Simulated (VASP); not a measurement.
# Na3Fe2IrO6 (C2/m) in VASP: single point with LDA

Aim: the single point of Na3Fe2IrO6 with LDA.

All numbers are computed with VASP 6.6.1; they aren't measurements. Logs are shortened: lines on timing, memory, paths and dates and some standing lists are left out, and cuts for length are marked.

**1. The cell of the first run**

The structure is monoclinic, space group C2/m (No. 12). The conventional cell has a = 5.345 Å, b = 9.234 Å, c = 5.370 Å, α = 90.00°, β = 109.95°, γ = 90.00°. Ir (site symmetry 2/m) has 6 O at 1.87 to 1.90 Å within 2.5 Å. Within 2.9 Å of Fe (site symmetry 2) lie 6 O at 2.17 to 2.20 Å. Na (site symmetry 2/m) has 6 O at 2.21 to 2.52 Å within 2.9 Å. Na (site symmetry 2) has 6 O at 2.22 to 2.45 Å within 2.9 Å. O (site symmetry 1) has 1 Ir at 1.90 Å and 2 Fe at 2.17 to 2.20 Å and 3 Na at 2.21 to 2.45 Å within 2.5 Å. Within 2.5 Å of O (site symmetry m) lie 1 Ir at 1.87 Å and 2 Fe at 2.17 Å and 2 Na at 2.24 Å.

**2. Single point, LDA**

File INCAR:

```
PREC = Accurate ; ENCUT = 520
EDIFF = 1E-6 ; ISMEAR = -1
SIGMA = 0.1 ; LREAL = F
LASPH = T ; NELM = 60
ALGO = Normal ; ISIF = 2
LWAVE = F ; LCHARG = F
GGA = CA ; NBANDS = 53
```

File KPOINTS:

```
regular mesh
0
Gamma
  5 5 5
```

File POSCAR:

```
Na3Fe2IrO6
1.0
    2.6726110100      4.6170156700      0.0000000000
    2.6726110100     -4.6170156700      0.0000000000
    1.8321668600      0.0000000000     -5.0475304500
Ir Fe Na O
1 2 3 6
Direct
    0.0000000000      0.0000000000      0.0000000000
    0.6674400000      0.3325600000      0.0000000000
    0.3325600000      0.6674400000      0.0000000000
    0.5000000000      0.5000000000      0.5000000000
    0.8322000000      0.1678000000      0.5000000000
    0.1678000000      0.8322000000      0.5000000000
    0.6362000000      0.9292000000      0.2153000000
    0.0708000000      0.3638000000      0.7847000000
    0.3638000000      0.0708000000      0.7847000000
    0.9292000000      0.6362000000      0.2153000000
    0.7788000000      0.7788000000      0.7946000000
    0.2212000000      0.2212000000      0.2054000000
```

Potentials or basis: VASP PAW LDA potentials, release 64 (Ir, Fe, Na_pv, O).

Started as:

```
cat potpaw_LDA.64/Ir/POTCAR potpaw_LDA.64/Fe/POTCAR potpaw_LDA.64/Na_pv/POTCAR potpaw_LDA.64/O/POTCAR > POTCAR
mpirun -np 1 vasp_std > vasp.out
```

OUTCAR:

```text
PREC = Accurate
   ENCUT = 520
   EDIFF = 1E-6
   ISMEAR = -1
   LREAL = F
   LASPH = T
   NELM = 60
   ISIF = 2
   GGA = CA

 ion  position               nearest neighbor table
   1  0.000  0.000  0.000-  11 1.87  12 1.87   9 1.90  10 1.90   7 1.90   8 1.90   2 3.07   3 3.07
                             4 3.07   4 3.07   2 3.09   2 3.09   3 3.09   3 3.09   6 3.10   6 3.10
   2  0.667  0.333  0.000-  11 2.17  12 2.17   7 2.17   8 2.17   9 2.20  10 2.20   1 3.07   3 3.08
                             3 3.08   1 3.09   1 3.09   3 3.09
   3  0.333  0.667  0.000-  11 2.17  12 2.17   9 2.17  10 2.17   7 2.20   8 2.20   1 3.07   2 3.08
                             2 3.08   1 3.09   1 3.09   2 3.09
   4  0.500  0.500  0.500-   7 2.21   8 2.21   9 2.21  10 2.21   1 3.07   1 3.07
   5  0.832  0.168  0.500-   7 2.22   8 2.22  11 2.24  12 2.24   1 3.10   1 3.10
   6  0.168  0.832  0.500-   9 2.22  10 2.22  11 2.24  12 2.24   1 3.10   1 3.10
   7  0.636  0.929  0.215-   1 1.90   2 2.17   3 2.20   4 2.21   5 2.22
   8  0.071  0.364  0.785-   1 1.90   2 2.17   3 2.20   4 2.21   5 2.22
   9  0.364  0.071  0.785-   1 1.90   3 2.17   2 2.20   4 2.21   6 2.22
  10  0.929  0.636  0.215-   1 1.90   3 2.17   2 2.20   4 2.21   6 2.22
  11  0.779  0.779  0.795-   1 1.87   2 2.17   3 2.17   5 2.24   6 2.24
  12  0.221  0.221  0.205-   1 1.87   2 2.17   3 2.17   5 2.24   6 2.24

  LATTYP: Found a base centered monoclinic cell.
 ALAT       =     5.3452220200
 B/A-ratio  =     1.7275299895
 C/A-ratio  =     1.0045919723
 COS(beta)  =    -0.3412004311

  Lattice vectors:

 A1 = (  -2.6726110100,  -4.6170156700,   0.0000000000)
 A2 = (  -2.6726110100,   4.6170156700,   0.0000000000)
 A3 = (   1.8321668600,   0.0000000000,  -5.0475304500)

Analysis of symmetry for initial positions (statically):
=====================================================================
 Subroutine PRICEL returns:
 Original cell was already a primitive cell.

 Routine SETGRP: Setting up the symmetry group for a
 base centered monoclinic supercell.

 Subroutine GETGRP returns: Found  4 space group operations
 (whereof  4 operations were pure point group operations)
 out of a pool of  4 trial point group operations.

The static configuration has the point symmetry C_2h.

Analysis of symmetry for dynamics (positions and initial velocities):
=====================================================================
 Subroutine PRICEL returns:
 Original cell was already a primitive cell.

 Routine SETGRP: Setting up the symmetry group for a
 base centered monoclinic supercell.

 Subroutine GETGRP returns: Found  4 space group operations
 (whereof  4 operations were pure point group operations)
 out of a pool of  4 trial point group operations.

The dynamic configuration has the point symmetry C_2h.

 Subroutine INISYM returns: Found  4 space group operations
 (whereof  4 operations are pure point group operations),
 and found     1 'primitive' translations

----------------------------------------------------------------------------------------

                                     Primitive cell

  volume of cell :     124.5679

  direct lattice vectors                    reciprocal lattice vectors
     2.672611010  4.617015670  0.000000000     0.187082968  0.108295062  0.067907904
     2.672611010 -4.617015670  0.000000000     0.187082968 -0.108295062  0.067907904
     1.832166860  0.000000000 -5.047530450     0.000000000  0.000000000 -0.198116685

  length of vectors
     5.334761785  5.334761785  5.369767132     0.226581864  0.226581864  0.198116685

  position of ions in fractional coordinates (direct lattice)
     0.000000000  0.000000000  0.000000000
     0.667440000  0.332560000  0.000000000
     0.332560000  0.667440000  0.000000000
     0.500000000  0.500000000  0.500000000
     0.832200000  0.167800000  0.500000000
     0.167800000  0.832200000  0.500000000
     0.636200000  0.929200000  0.215300000
     0.070800000  0.363800000  0.784700000
     0.363800000  0.070800000  0.784700000
     0.929200000  0.636200000  0.215300000
     0.778800000  0.778800000  0.794600000
     0.221200000  0.221200000  0.205400000

  ion indices of the primitive-cell ions
   primitive index   ion index
                 1           1
                 2           2
                 3           3
                 4           4
                 5           5
                 6           6
                 7           7
                 8           8
                 9           9
                10          10
                11          11
                12          12

----------------------------------------------------------------------------------------

 KPOINTS: regular mesh

Automatic generation of k-mesh.
 Grid dimensions read from file:
 generate k-points for:    5    5    5

 Generating k-lattice:

  Cartesian coordinates                     Fractional coordinates (reciprocal lattice)
     0.037416594  0.021659012  0.013581581     0.200000000 -0.000000000 -0.000000000
     0.037416594 -0.021659012  0.013581581    -0.000000000  0.200000000 -0.000000000
     0.000000000  0.000000000 -0.039623337     0.000000000  0.000000000  0.200000000

  Length of vectors
     0.045316373  0.045316373  0.039623337

  Shift w.r.t. Gamma in fractional coordinates (k-lattice)
     0.000000000  0.000000000  0.000000000

 Subroutine IBZKPT returns following result:
 ===========================================

 Found     39 irreducible k-points:

 Following reciprocal coordinates:
            Coordinates               Weight
  0.000000  0.000000  0.000000      1.000000
  0.200000  0.000000  0.000000      4.000000
  0.400000  0.000000  0.000000      4.000000
  0.200000  0.200000  0.000000      2.000000
  0.400000  0.200000 -0.000000      4.000000
 -0.400000  0.200000  0.000000      4.000000
[... 16 lines left out ...]
 -0.200000 -0.400000  0.200000      4.000000
 -0.200000 -0.200000  0.200000      2.000000
 [... further k-points ...]
   k-points           NKPTS =     39   k-points in BZ     NKDIM =     39   number of bands    NBANDS=     53
   number of dos      NEDOS =    301   number of ions     NIONS =     12
   total plane-waves  NPLWV =  64000
   dimension x,y,z NGX =    40 NGY =   40 NGZ =   40
   dimension x,y,z NGXF=    80 NGYF=   80 NGZF=   80
   ions per type =               1   2   3   6
   NGX,Y,Z   is equivalent  to a cutoff of  12.47, 12.47, 12.38 a.u.
   NGXF,Y,Z  is equivalent  to a cutoff of  24.93, 24.93, 24.77 a.u.
 SYSTEM =  unknown system
   PREC   = accura    normal or accurate (medium, high low for compatibility)
   ISTART =      0    job   : 0-new  1-cont  2-samecut
   ICHARG =      2    charge: 1-file 2-atom 10-const
   ISPIN  =      1    spin polarized calculation?
   LNONCOLLINEAR =      F non collinear calculations
   LSORBIT =      F    spin-orbit coupling
   LASPH  =      T    aspherical Exc in radial PAW
   ENCUT  =  520.0 eV  38.22 Ry    6.18 a.u.   9.92  9.92  9.98*2*pi/ulx,y,z
   NELM   =     60;   NELMIN=  2; NELMDL= -5     # of ELM steps
   EDIFF  = 0.1E-05   stopping-criterion for ELM
   LREAL  =      F    real-space projection
   EDIFFG = 0.1E-04   stopping-criterion for IOM
   NSW    =      0    number of steps for IOM
   IBRION =     -1    ionic relax: 0-MD 1-quasi-New 2-CG
   NFREE  =      0    steps in history (QN), initial steepest desc. (CG)
   ISIF   =      2    stress and relaxation
   ISYM   =      2    0-nonsym 1-usesym 2-fastsym
   POTIM  = 0.5000    time-step for ionic-motion
   TEBEG  =    0.0;   TEEND  =   0.0 temperature during run
   PSTRESS=    0.0 pullay stress
   NELECT =      82.0000    total number of electrons
   NUPDOWN=      -1.0000    fix difference up-down
   EMIN   =  10.00;   EMAX   =-10.00  energy-range for DOS
   EFERMI =   0.00;   METHOD = LEGACY
   ISMEAR =    -1;   SIGMA  =   0.10  broadening in eV -4-tet -1-fermi 0-gaus
   EFERMI_NEDOS =   21; number of points for ismear=-14 and -15
   IALGO  =     38    algorithm
   IMIX   =      4    mixing-type and parameters
     AMIX     =   0.40;   BMIX     =  1.00
     AMIX_MAG =   1.60;   BMIX_MAG =  1.00
  volume/ion in A,a.u.               =      10.38        70.05
  Fermi-wavevector in a.u.,A,eV,Ry     =   1.424112  2.691181 27.593902  2.028095
  Thomas-Fermi vector in A             =   2.544638
   LORBIT       =      0    0 simple, 1 ext, 2 COOP (PROOUT), +10 PAW based schemes
   GGA     = CA    functional components
   LHFCALC =     F    Hartree Fock is set to
   AEXX    =    0.0000 exact exchange contribution
   IVDW    =     0    specifies the selected vdW correction
   LEPSILON=     F    determine dielectric tensor
   LRPA    =     F    only Hartree local field effects (RPA)
 non-spin polarized calculation
  energy-cutoff  :      520.00
  volume of cell :      124.57
 maximum number of plane-waves:      3371
   NGX = 19   NGY = 19   NGZ = 19

 number of electron      81.9999996 magnetization

 Free energy of the ion-electron system (eV)
  ---------------------------------------------------
  ext. energy  EPLUGINS =         0.00000000
  ---------------------------------------------------
  free energy    TOTEN  =       -79.04402331 eV

  energy without entropy =      -78.60880272  energy(sigma->0) =      -78.82641301

 E-fermi :   4.6605     XC(G=0): -11.8713

 val. band max:        4.6593375606   @ k =  -0.4000   0.2000   0.0000
 cond. band min:       4.6615340816   @ k =   0.4000   0.4000   0.2000
 fundamental gap:      0.0021965210
 Fermi energy:         4.6605383439

 k-point     1 :       0.0000    0.0000    0.0000
  band No.  band energies     occupation
      1     -18.4529      2.00000
      2     -18.4055      2.00000
      3     -18.4026      2.00000
      4     -18.3869      2.00000
      5     -18.3764      2.00000
      6     -18.2956      2.00000
[... 45 lines left out ...]
     52      12.3693      0.00000
     53      13.0403      0.00000
[... 1286 lines left out ...]
     52      11.7452      0.00000
     53      12.3780      0.00000

 [... further k-points ...]

------------------------ aborting loop because EDIFF is reached ----------------------------------------

  FORCE on cell =-STRESS in cart. coord.  units (eV):
  Direction    XX          YY          ZZ          XY          YZ          ZX
  --------------------------------------------------------------------------------------
  -------------------------------------------------------------------------------------
  Total       -0.9531005     -2.6056436      1.9023870      0.0000000      0.0000000     -0.7275459
  in kB      -12.2586667    -33.5134820     24.4682786      0.0000000      0.0000000     -9.3576096
  external PRESSURE =      -7.1012900 kB  Pullay stress =       0.0000000 kB

 VOLUME and BASIS-vectors are now :
 -----------------------------------------------------------------------------
  energy-cutoff  :      520.00
  volume of cell :      124.57
      direct lattice vectors                 reciprocal lattice vectors
     2.672611010  4.617015670  0.000000000     0.187082968  0.108295062  0.067907904
     2.672611010 -4.617015670  0.000000000     0.187082968 -0.108295062  0.067907904
     1.832166860  0.000000000 -5.047530450     0.000000000  0.000000000 -0.198116685

 POSITION                                       TOTAL-FORCE (eV/Angst)
 -----------------------------------------------------------------------------------
      0.00000      0.00000      0.00000         0.000000     -0.000000     -0.000000
      2.67261      1.54615      0.00000         0.000000     -0.060725     -0.000000
      2.67261     -1.54615      0.00000         0.000000      0.060725     -0.000000
      3.58869      0.00000     -2.52377         0.000000     -0.000000     -0.000000
      3.58869      3.06755     -2.52377         0.000000     -0.448443     -0.000000
      3.58869     -3.06755     -2.52377         0.000000      0.448443     -0.000000
      4.57817     -1.35279     -1.08673        -1.949298     -3.427273      0.387538
      2.59922     -1.35279     -3.96080         1.949298     -3.427273     -0.387538
      2.59922      1.35279     -3.96080         1.949298      3.427273     -0.387538
      4.57817      1.35279     -1.08673        -1.949298      3.427273      0.387538
      5.61870      0.00000     -4.01077        -4.479561     -0.000000      0.025042
      1.55869      0.00000     -1.03676         4.479561     -0.000000     -0.025042
 -----------------------------------------------------------------------------------
    total drift:                               -0.000000     -0.000000      0.000000

  FREE ENERGIE OF THE ION-ELECTRON SYSTEM (eV)
  ---------------------------------------------------
  free  energy   TOTEN  =       -79.0440233078 eV

  energy  without entropy=      -78.6088027202  energy(sigma->0) =      -78.82641301
```

Run time: 8.7 min. Hardware: 1 thread of Oxide Virtual Turin-like, shared host; peak memory 0.32 GiB.

Results:

* Free energy: -79.0440 eV
* Pressure: -0.7 GPa
* Largest force: 4.480 eV/Å
* Band gap on the k mesh: zero (band 41 reaches 4.63 eV, above the bottom of band 42 at 4.54 eV)

Forces in eV/Å, atoms in the order of the input:
```
Ir   0.000  0.000  0.000
Fe   0.000 -0.061  0.000
Fe   0.000  0.061  0.000
Na   0.000  0.000  0.000
Na   0.000 -0.448  0.000
Na   0.000  0.448  0.000
O   -1.949 -3.427  0.388
O    1.949 -3.427 -0.388
O    1.949  3.427 -0.388
O   -1.949  3.427  0.388
O   -4.480  0.000  0.025
O    4.480  0.000 -0.025
```

Caveat: spin-orbit coupling is left out, which moves the levels of the heavy elements; the run has no spin polarisation; semilocal functionals often make such compounds metallic where correlation or magnetic order opens a gap, which also shifts bond lengths; forces of over 1 eV/Å act on the atoms, so gaps and moduli don't describe the material at rest.
